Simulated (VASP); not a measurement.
# Zn3O (Pm-3m) in VASP: notebook

The runs below take Zn3O through relaxation of cell and atoms, single point, with PBE.

Everything below comes from runs of VASP 6.6.1. Logs are shortened: lines on timing, memory, paths and dates and some standing lists are left out, and cuts for length are marked.

## 1. The cell of the first run

The structure is cubic, space group Pm-3m (No. 221). Conventional cell: a = 3.876 Å, b = 3.876 Å, c = 3.876 Å, α = 90.00°, β = 90.00°, γ = 90.00°. Within 2.6 Å of Zn (site symmetry 4/mmm) lie 2 O at 1.94 Å. O (site symmetry m-3m) has 6 Zn at 1.94 Å within 2.6 Å.

The cell was generated, and may not be a known phase.

## 2. Relaxation of cell and atoms, PBE

INCAR reads:

```
  ALGO = Normal
  EDIFF = 1E-7
  EDIFFG = -0.08
  ENCUT = 600
  GGA = PE
  GGA_COMPAT = False
  IBRION = 2
  ISIF = 3
  ISMEAR = 0
  LASPH = True
  LCHARG = False
  LREAL = False
  LWAVE = False
  NELM = 120
  NELMIN = 4
  NSW = 36
  PREC = Accurate
  SIGMA = 0.2
```

KPOINTS reads:

```
k-points
0
Gamma
  5 5 5
```

POSCAR reads:

```
Zn3O
1.0
    3.8760636200      0.0000000000      0.0000000000
    0.0000000000      3.8760636200      0.0000000000
    0.0000000000      0.0000000000      3.8760636200
Zn O
3 1
Direct
    0.0000000000      0.5000000000      0.5000000000
    0.5000000000      0.0000000000      0.5000000000
    0.5000000000      0.5000000000      0.0000000000
    0.5000000000      0.5000000000      0.5000000000
```

Potentials or basis: VASP PAW PBE potentials, release 64 (Zn, O).

Run with:

```bash
$ cat potpaw_PBE.64/Zn/POTCAR potpaw_PBE.64/O/POTCAR > POTCAR
$ mpirun -np 1 vasp_std > vasp.out
```

OUTCAR:

```text
EDIFF = 1E-7
   EDIFFG = -0.08
   ENCUT = 600
   GGA = PE
   IBRION = 2
   ISIF = 3
   ISMEAR = 0
   LASPH = True
   LREAL = False
   NELM = 120
   NELMIN = 4
   NSW = 36
   PREC = Accurate

 ion  position               nearest neighbor table
   1  0.000  0.500  0.500-   4 1.94   4 1.94   2 2.74   3 2.74   2 2.74   2 2.74   3 2.74   3 2.74
                             3 2.74   2 2.74
   2  0.500  0.000  0.500-   4 1.94   4 1.94   1 2.74   3 2.74   1 2.74   3 2.74   3 2.74   3 2.74
                             1 2.74   1 2.74
   3  0.500  0.500  0.000-   4 1.94   4 1.94   1 2.74   1 2.74   2 2.74   2 2.74   2 2.74   2 2.74
                             1 2.74   1 2.74
   4  0.500  0.500  0.500-   1 1.94   2 1.94   3 1.94   3 1.94   2 1.94   1 1.94

  LATTYP: Found a simple cubic cell.
 ALAT       =     3.8760636200

  Lattice vectors:

 A1 = (   3.8760636200,   0.0000000000,   0.0000000000)
 A2 = (   0.0000000000,   3.8760636200,   0.0000000000)
 A3 = (   0.0000000000,   0.0000000000,   3.8760636200)

Analysis of symmetry for initial positions (statically):
=====================================================================
 Subroutine PRICEL returns:
 Original cell was already a primitive cell.

 Routine SETGRP: Setting up the symmetry group for a
 simple cubic supercell.

 Subroutine GETGRP returns: Found 48 space group operations
 (whereof 48 operations were pure point group operations)
 out of a pool of 48 trial point group operations.

The static configuration has the point symmetry O_h .

Analysis of symmetry for dynamics (positions and initial velocities):
=====================================================================
 Subroutine PRICEL returns:
 Original cell was already a primitive cell.

 Routine SETGRP: Setting up the symmetry group for a
 simple cubic supercell.

 Subroutine GETGRP returns: Found 48 space group operations
 (whereof 48 operations were pure point group operations)
 out of a pool of 48 trial point group operations.

The dynamic configuration has the point symmetry O_h .

 Subroutine INISYM returns: Found 48 space group operations
 (whereof 48 operations are pure point group operations),
 and found     1 'primitive' translations

----------------------------------------------------------------------------------------

                                     Primitive cell

  volume of cell :      58.2335

  direct lattice vectors                    reciprocal lattice vectors
     3.876063620  0.000000000  0.000000000     0.257993701  0.000000000  0.000000000
     0.000000000  3.876063620  0.000000000     0.000000000  0.257993701  0.000000000
     0.000000000  0.000000000  3.876063620     0.000000000  0.000000000  0.257993701

  length of vectors
[... 60 lines left out ...]
   NGXF,Y,Z  is equivalent  to a cutoff of  27.45, 27.45, 27.45 a.u.
 SYSTEM =  unknown system
   PREC   = accura    normal or accurate (medium, high low for compatibility)
   ISTART =      0    job   : 0-new  1-cont  2-samecut
   ICHARG =      2    charge: 1-file 2-atom 10-const
   ISPIN  =      1    spin polarized calculation?
   LNONCOLLINEAR =      F non collinear calculations
   LSORBIT =      F    spin-orbit coupling
   LASPH  =      T    aspherical Exc in radial PAW
   ENCUT  =  600.0 eV  44.10 Ry    6.64 a.u.   7.74  7.74  7.74*2*pi/ulx,y,z
   NELM   =    120;   NELMIN=  4; NELMDL= -5     # of ELM steps
   EDIFF  = 0.1E-06   stopping-criterion for ELM
   LREAL  =      F    real-space projection
   EDIFFG = -.8E-01   stopping-criterion for IOM
   NSW    =     36    number of steps for IOM
   IBRION =      2    ionic relax: 0-MD 1-quasi-New 2-CG
   NFREE  =      1    steps in history (QN), initial steepest desc. (CG)
   ISIF   =      3    stress and relaxation
   ISYM   =      2    0-nonsym 1-usesym 2-fastsym
   POTIM  = 0.5000    time-step for ionic-motion
   TEBEG  =    0.0;   TEEND  =   0.0 temperature during run
   PSTRESS=    0.0 pullay stress
   NELECT =      42.0000    total number of electrons
   NUPDOWN=      -1.0000    fix difference up-down
   EMIN   =  10.00;   EMAX   =-10.00  energy-range for DOS
   EFERMI =   0.00;   METHOD = LEGACY
   ISMEAR =     0;   SIGMA  =   0.20  broadening in eV -4-tet -1-fermi 0-gaus
   EFERMI_NEDOS =   21; number of points for ismear=-14 and -15
   IALGO  =     38    algorithm
   IMIX   =      4    mixing-type and parameters
     AMIX     =   0.40;   BMIX     =  1.00
     AMIX_MAG =   1.60;   BMIX_MAG =  1.00
  volume/ion in A,a.u.               =      14.56        98.24
  Fermi-wavevector in a.u.,A,eV,Ry     =   1.468139  2.774379 29.326415  2.155431
  Thomas-Fermi vector in A             =   2.583672
   LORBIT       =      0    0 simple, 1 ext, 2 COOP (PROOUT), +10 PAW based schemes
   GGA     = PE    functional components
   LHFCALC =     F    Hartree Fock is set to
   AEXX    =    0.0000 exact exchange contribution
   IVDW    =     0    specifies the selected vdW correction
   LEPSILON=     F    determine dielectric tensor
   LRPA    =     F    only Hartree local field effects (RPA)
 conjugate gradient relaxation of ions
 non-spin polarized calculation
 Gauss-broadening in eV      SIGMA  =   0.20
  energy-cutoff  :      600.00
  volume of cell :       58.23
 maximum number of plane-waves:      1959
 NGX is ok and might be reduce to    32

--------------------------------------- Ionic step        1  -------------------------------------------

 number of electron      41.9999966 magnetization

 Free energy of the ion-electron system (eV)
  ---------------------------------------------------
  ext. energy  EPLUGINS =         0.00000000
  ---------------------------------------------------
  free energy    TOTEN  =        -6.52720975 eV

  energy without entropy =       -6.50615204  energy(sigma->0) =       -6.51668089

 E-fermi :   3.3455     XC(G=0): -10.8761

 val. band max:        3.2487625675   @ k =   0.4000   0.4000   0.2000
 cond. band min:       3.5065322978   @ k =   0.2000   0.0000   0.0000
 fundamental gap:      0.2577697302
 Fermi energy:         3.3454593434

 k-point     1 :       0.0000    0.0000    0.0000
  band No.  band energies     occupation
      1     -19.4616      2.00000
      2      -5.4268      2.00000
      3      -5.4268      2.00000
      4      -5.4268      2.00000
      5      -5.3332      2.00000
      6      -5.1333      2.00000
[... 344 lines left out ...]
--------------------------------------- Ionic step        3  -------------------------------------------

 number of electron      42.0000016 magnetization

 Free energy of the ion-electron system (eV)
  ---------------------------------------------------
  ext. energy  EPLUGINS =         0.00000000
  ---------------------------------------------------
  free energy    TOTEN  =        -7.55975113 eV

  energy without entropy =       -7.51678456  energy(sigma->0) =       -7.53826785

 E-fermi :   1.6633     XC(G=0):  -9.7095

 val. band max:        1.6264250816   @ k =   0.2000   0.0000   0.0000
 cond. band min:       1.6723695148   @ k =   0.4000   0.4000   0.2000
 fundamental gap:      0.0459444332
 Fermi energy:         1.6633072358

 k-point     1 :       0.0000    0.0000    0.0000
  band No.  band energies     occupation
      1     -18.9666      2.00000
      2      -6.2986      2.00000
      3      -6.2986      2.00000
      4      -6.2986      2.00000
      5      -6.1540      2.00000
      6      -6.1540      2.00000
[... 300 lines left out ...]
  FREE ENERGIE OF THE ION-ELECTRON SYSTEM (eV)
  ---------------------------------------------------
  free  energy   TOTEN  =        -7.5597511299 eV

  energy  without entropy=       -7.5167845611  energy(sigma->0) =       -7.53826785

 reached required accuracy - stopping structural energy minimisation
```

CONTCAR:

```text
Zn3O
   1.00000000000000
     4.2050495271547916    0.0000000000000000    0.0000000000000000
    -0.0000000000000000    4.2050495271547916    0.0000000000000000
    -0.0000000000000000   -0.0000000000000000    4.2050495271547916
  Zn              O
     3     1
Direct
     0.0000000000000000    0.5000000000000000    0.5000000000000000
     0.5000000000000000    0.0000000000000000    0.5000000000000000
     0.5000000000000000    0.5000000000000000    0.0000000000000000
     0.5000000000000000    0.5000000000000000    0.5000000000000000

  0.00000000E+00  0.00000000E+00  0.00000000E+00
  0.00000000E+00  0.00000000E+00  0.00000000E+00
  0.00000000E+00  0.00000000E+00  0.00000000E+00
  0.00000000E+00  0.00000000E+00  0.00000000E+00
```

Run time: 36 s. Hardware: 1 thread of Intel Xeon (Emerald Rapids), shared host; peak memory 0.18 GiB.

What came out:

| Property | Result |
| --- | --- |
| Free energy | -7.5598 eV |
| Relaxed volume | 18.59 Å³/atom |
| Relaxed cell | a = 4.205 Å, b = 4.205 Å, c = 4.205 Å, α = 90.00°, β = 90.00°, γ = 90.00° |
| Space group after relaxing (to 0.1 Å) | Pm-3m (No. 221) |
| Energy gained by relaxing | 258.1 meV/atom |
| Ionic steps | 3 |
| Pressure after relaxing | 0.3 GPa |
| Band gap on the k mesh | zero (bands 21 and 22 overlap by 1.03 eV) |

The path:
| step | energy change (eV) | largest force (eV/Å) | pressure (GPa) | volume (Å³) |
| --- | --- | --- | --- | --- |
| 1 | 0.0000 | 0.0000 | 25.36 | 58.23 |
| 2 | -0.9771 | 0.0000 | -3.26 | 79.89 |
| 3 | -1.0325 | 0.0000 | 0.30 | 74.36 |

Final structure:
```
CELL_PARAMETERS angstrom
4.20505 0.00000 0.00000
0.00000 4.20505 0.00000
0.00000 0.00000 4.20505
ATOMIC_POSITIONS crystal
Zn 0.00000 0.50000 0.50000
Zn 0.50000 0.00000 0.50000
Zn 0.50000 0.50000 0.00000
O 0.50000 0.50000 0.50000
```

Caveat: the volume moved by over 15 % at a fixed basis, so the end points are rough.

## 3. Single point, PBE

This run uses another cell than the first one, of 18.51 Å³/atom.

INCAR reads:

```
SYSTEM = Zn3O
PREC     = Accurate       ! precision mode
ENCUT    = 600            ! plane-wave cutoff, eV
EDIFF    = 1E-6           ! SCF threshold, eV
ISMEAR   = 0              ! smearing method
SIGMA    = 0.2            ! smearing width, eV
LREAL    = .False.        ! projectors in reciprocal space
LASPH    = .True.         ! aspherical terms in the spheres
NELM     = 120            ! most SCF steps
ALGO     = Normal         ! electronic algorithm
ISIF     = 2              ! what is computed and relaxed
LWAVE    = .False.        ! write WAVECAR
LCHARG   = .False.        ! write CHGCAR
GGA      = PE             ! functional
NBANDS   = 29             ! bands
GGA_COMPAT= .False.
```

KPOINTS reads:

```
regular mesh
0
Gamma
  5 5 5
  0 0 0
```

POSCAR reads:

```
Zn3O
1.0
    4.1992102404      0.0000000000      0.0000000000
    0.0000000000      4.1992102404      0.0000000000
    0.0000000000      0.0000000000      4.1992102404
Zn O
3 1
Direct
    0.5000000000      0.0000000000      0.0000000000
    0.0000000000      0.5000000000      0.0000000000
    0.0000000000      0.0000000000      0.5000000000
    0.0000000000      0.0000000000      0.0000000000
```

Potentials or basis: VASP PAW PBE potentials, release 64 (Zn, O).

Run with:

```bash
$ cat potpaw_PBE.64/Zn/POTCAR potpaw_PBE.64/O/POTCAR > POTCAR
$ mpirun -np 1 vasp_std > vasp.out
```

Wall time 31 s (1 thread of Intel Xeon 8481C, shared host); peak memory 0.2 GiB.

It converged, with:

```
Free energy            : -7.5682 eV
Pressure               : 0.5 GPa
Band gap on the k mesh : zero (bands 21 and 22 overlap by 1.05 eV)
```

Levels at points of the mesh, in eV from the Fermi level:
| k point | band 18 | band 19 | band 20 | band 21 | band 22 | band 23 | band 24 | band 25 |
| --- | --- | --- | --- | --- | --- | --- | --- | --- |
| (0.00, 0.00, 0.00) | -6.52 | -6.52 | -5.28 | 0.56 | 0.56 | 3.09 | 3.09 | 3.09 |

## 4. Single point, PBE

This run uses another cell than the first one, of 18.50 Å³/atom.

INCAR reads:

```
SYSTEM = Zn3O
ALGO = Normal ; EDIFF = 1E-6
ENCUT = 600 ; GGA = PE
GGA_COMPAT = .FALSE. ; ISIF = 2
ISMEAR = 0 ; LASPH = .TRUE.
LCHARG = .FALSE. ; LREAL = .FALSE.
LWAVE = .FALSE. ; NBANDS = 29
NELM = 120 ; PREC = Accurate
SIGMA = 0.2
```

KPOINTS reads:

```
k-points
0
G
  5 5 5
  0 0 0
```

POSCAR reads:

```
Zn3O
1.0
    4.1983401481      0.0000000000      0.0000000000
    0.0000000000      4.1983401481      0.0000000000
    0.0000000000      0.0000000000      4.1983401481
Zn O
3 1
Direct
    0.0000000000      0.5000000000      0.5000000000
    0.5000000000      0.0000000000      0.5000000000
    0.5000000000      0.5000000000      0.0000000000
    0.5000000000      0.5000000000      0.5000000000
```

Potentials or basis: VASP PAW PBE potentials, release 64 (Zn, O).

Run with:

```bash
$ cat potpaw_PBE.64/Zn/POTCAR potpaw_PBE.64/O/POTCAR > POTCAR
$ mpirun -np 1 vasp_std > vasp.out
```

OUTCAR:

```text
SYSTEM = Zn3O
   EDIFF = 1E-6
   ENCUT = 600
   GGA = PE
   ISIF = 2
   ISMEAR = 0
   LASPH = .TRUE.
   LREAL = .FALSE.
   NELM = 120
   PREC = Accurate

 ion  position               nearest neighbor table
   1  0.000  0.500  0.500-   4 2.10   4 2.10   2 2.97   3 2.97   2 2.97   2 2.97   3 2.97   3 2.97
                             3 2.97   2 2.97
   2  0.500  0.000  0.500-   4 2.10   4 2.10   1 2.97   3 2.97   1 2.97   3 2.97   3 2.97   3 2.97
                             1 2.97   1 2.97
[... 508 lines left out ...]
  --------------------------------------------------------------------------------------
  -------------------------------------------------------------------------------------
  Total        0.2369004      0.2369004      0.2369004      0.0000000      0.0000000     -0.0000000
  in kB        5.1291286      5.1291286      5.1291286      0.0000000      0.0000000     -0.0000000
  external PRESSURE =       5.1291286 kB  Pullay stress =       0.0000000 kB

 VOLUME and BASIS-vectors are now :
 -----------------------------------------------------------------------------
  energy-cutoff  :      600.00
  volume of cell :       74.00
      direct lattice vectors                 reciprocal lattice vectors
     4.198340148  0.000000000  0.000000000     0.238189371  0.000000000  0.000000000
     0.000000000  4.198340148  0.000000000     0.000000000  0.238189371  0.000000000
     0.000000000  0.000000000  4.198340148     0.000000000  0.000000000  0.238189371

 POSITION                                       TOTAL-FORCE (eV/Angst)
 -----------------------------------------------------------------------------------
      0.00000      2.09917      2.09917         0.000000      0.000000      0.000000
      2.09917      0.00000      2.09917         0.000000      0.000000      0.000000
      2.09917      2.09917      0.00000         0.000000      0.000000      0.000000
      2.09917      2.09917      2.09917         0.000000      0.000000      0.000000
 -----------------------------------------------------------------------------------
    total drift:                                0.000000      0.000000      0.000000

  FREE ENERGIE OF THE ION-ELECTRON SYSTEM (eV)
  ---------------------------------------------------
  free  energy   TOTEN  =        -7.5680463499 eV

  energy  without entropy=       -7.5254802086  energy(sigma->0) =       -7.54676328
```

Run time: 25 s. Hardware: 1 thread of Intel Xeon 8481C, shared host; peak memory 0.2 GiB.

What came out:

```yaml
Free_energy: -7.5680 eV
Pressure: 0.5 GPa
Band_gap_on_the_k_mesh: zero (bands 21 and 22 overlap by 1.06 eV)
```

## 5. The runs side by side

```csv
task,cell,gap on the mesh (eV),pressure (GPa)
relaxation of cell and atoms,"relaxed from a = 3.876 Å, 4 atoms",none,0.3
single point,"a = 4.199 Å, 4 atoms",none,0.5
single point,"a = 4.198 Å, 4 atoms",none,0.5
```

Alike in all rows: level PBE; potentials or basis VASP PAW PBE potentials, release 64 (Zn, O); no spin polarisation; k mesh 5 × 5 × 5; cutoff (eV) 600; smearing gaussian 0.2 eV.

Caveats: the volume moved by over 15 % at a fixed basis, so the end points are rough (at least some runs).

Absolute energies hang on the potentials; compare differences alone.

The gap in the log of VASP goes by the Fermi energy; the results here count the filled bands.